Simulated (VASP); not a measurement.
Wanted: the native input for a VASP 6.6.1 run.

| Property | Result |
| --- | --- |
| Task | single point |
| Functional | PBE |
| Potentials or basis | VASP PAW PBE potentials, release 64 (H) |
| Cutoff | 520 eV |
| k mesh | 20 × 20 × 20 |
| Occupations | fermi-dirac, width 0.05 eV |
| Spin | no spin polarisation |
| Dipole correction | no |
| Further INCAR settings | ALGO = Normal; EDIFF = 1e-07; NBANDS = 6 |

The structure of H lies in POSCAR:

```
H
1.0
    0.0000000000      1.1341747626      1.1341747626
    1.1341747626      0.0000000000      1.1341747626
    1.1341747626      1.1341747626      0.0000000000
H
1
Direct
    0.0000000000      0.0000000000      0.0000000000
```

This cell differs from its parent crystal: volume scaled by 0.98.

These files were run (other wordings do the same):

INCAR

```
ALGO     = Normal         # electronic algorithm
EDIFF    = 1E-7           # SCF threshold, eV
ENCUT    = 520            # plane-wave cutoff, eV
GGA      = PE             # functional
ISIF     = 2              # what is computed and relaxed
ISMEAR   = -1             # smearing method
LASPH    = True           # aspherical terms in the spheres
LCHARG   = False          # write CHGCAR
LREAL    = False          # projectors in reciprocal space
LWAVE    = False          # write WAVECAR
NBANDS   = 6              # bands
NELM     = 80             # most SCF steps
PREC     = Accurate       # precision mode
SIGMA    = 0.05           # smearing width, eV
```

KPOINTS

```
k-points
0
Gamma
  20 20 20
```

Potentials or basis: VASP PAW PBE potentials, release 64 (H).

Launch:

```console
$ cat potpaw_PBE.64/H/POTCAR > POTCAR
$ mpirun -np 1 vasp_std > vasp.out
```

It gave:

The pressure is 1.5 GPa.

It took 1.7 s on 1 thread of Intel Xeon 6975P-C, with other jobs on the host, peak memory 0.1 GiB.
